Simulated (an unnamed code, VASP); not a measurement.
**One calculation of Ta3N, two programs**

INCAR

```
SYSTEM = Ta3N
ALGO = Normal ; EDIFF = 1E-6
ENCUT = 520 ; GGA = PE
ISIF = 2 ; ISMEAR = 0
LASPH = .True. ; LCHARG = .False.
LREAL = .False. ; LWAVE = .False.
NBANDS = 27 ; NELM = 80
PREC = Accurate ; SIGMA = 0.15
```

The input KPOINTS:

```
k-points
0
Gamma
  18 18 6
  0 0 0
```

File POSCAR:

```
Ta3N
1.0
    3.0217748255      0.0000000000      0.0000000000
   -1.5108874128      2.6169337634      0.0000000000
    0.0000000000      0.0000000000      7.5575881873
Ta N
3 1
Direct
    0.0551617021      0.0275808510      0.5270075785
    0.3884950354      0.6942475177      0.2006026332
    0.7218283687      0.3609141844      0.8534125238
    0.0000000000      0.0000000000      0.0000000000
```

Input for the unnamed code:

```yaml
crystal:
  lattice:
    - [3.0217748255, 0.0, 0.0]
    - [-1.5108874128, 2.6169337634, 0.0]
    - [0.0, 0.0, 7.5575881873]
  atoms:
    - { symbol: Ta, position: [0.0551617021, 0.027580851, 0.5270075785] }
    - { symbol: Ta, position: [0.3884950354, 0.6942475177, 0.2006026332] }
    - { symbol: Ta, position: [0.7218283687, 0.3609141844, 0.8534125238] }
    - { symbol: "N", position: [0.0, 0.0, 0.0] }
basis:
  ecutwfc: 420
kpoints:
  mp_grid: { grid: [18, 18, 6] }
hamiltonian:
  xc: pbe
scf:
  occupations: { method: gaussian, width: 0.15 }
output:
  forces: true
  stress: true
  eigenvalues: true
```

Change from the starting cell: all Ta atoms moved -0.250 Å, as atom 1 towards its neighbour atom 2 (Ta) at 3.021 Å.

Alike in both runs: task single point; functional PBE; k mesh 18 × 18 × 6; occupations gaussian, width 0.15 eV; no spin polarisation.

```csv
,VASP,unnamed code
version,VASP 6.6.1,unnamed code
potentials or method,"VASP PAW PBE potentials, release 64 (Ta_pv, N)","scalar-relativistic, plane waves, PAW"
plane-wave cutoff (eV),520,420
valence electrons in the cell,38,44
```

```tsv
	VASP	unnamed code	unnamed code less VASP
gap on the k mesh at the Fermi level (eV)	none	none	-
pressure (GPa)	4.4	4.0	-0.36
traceless stress, the component that is largest in VASP (GPa)	-2.19	-2.14	+0.048
rms of the force components (eV/Å)	1.264	1.244	-0.0198
```

Atom by atom the forces differ by 0.028 eV/Å (rms over components). A gap of «none» marks a metal or a gap that the smearing closes. VASP's potentials hold 38 valence electrons a cell and the unnamed code's 44, so a difference there can come from the potentials and not from the codes.

Spin-orbit coupling is off throughout.

Run times:

- unnamed code: 16 s of wall time on 1 thread of an AMD EPYC 9R45 (Zen 5), started by `dft run input.yaml --threads 1 --pin off --max-ram 2560MiB --backend cpu --events-out ev --progress --plain --runs-dir out`.

Each run was timed once on a host shared with other jobs, which can slow it. A run may also have computed things that aren't shown. The unnamed code was a development build. These times show the scale of the cost.
